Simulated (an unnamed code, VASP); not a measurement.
O: VASP beside the unnamed code

```
O
1.0
     0.00000    1.60902    4.34020
     1.61453    0.00000    4.34020
     1.61453    1.60902    0.00000
O
2
Cartesian
  1.6145 1.6090 0.5860
  1.6145 1.6090 8.0944
```

Alike in both runs: task single point; functional PBEsol; k mesh 20 × 20 × 20; occupations gaussian, width 0.15 eV; no spin polarisation.

```csv
,VASP,unnamed code
version,VASP 6.6.1,unnamed code
potentials or method,"VASP PAW PBE potentials, release 64 (O)","scalar-relativistic, plane waves, PAW"
plane-wave cutoff (eV),600,520
valence electrons in the cell,12,12
```

|  | VASP | unnamed code | unnamed code less VASP |
| --- | --- | --- | --- |
| gap on the k mesh at the Fermi level (eV) | none | none | - |
| pressure (GPa) | 15.5 | 10.4 | -5.11 |
| traceless stress, the component that is largest in VASP (GPa) | 22.54 | 11.77 | -10.772 |
| rms of the force components (eV/Å) | 2.672 | 1.526 | -1.1454 |

VASP's potentials were made for PBE, not for PBEsol. Atom by atom the forces differ by 1.145 eV/Å (rms over components). A gap of «none» marks a metal or a gap that the smearing closes.

Noted on VASP's run: the standard files for N, O and F lose accuracy on very short bonds; spin is off for a triplet molecule.

How long it took:

|  | VASP | unnamed code |
| --- | --- | --- |
| wall time | not given | 16 s |
| run on | 1 core | 1 thread |
| processor | virtual AMD Turin | Arm Neoverse V2 |
| launch command | `mpirun -np 1 vasp_std > vasp.out` | `dft run input.yaml --threads 1 --pin off --max-ram 2048MiB --backend cpu --events-out ev --progress --plain --runs-dir out` |

Each time is that of a single run on a host shared with other jobs, which can slow it. A run may also have computed things that aren't shown. The unnamed code was a development build.
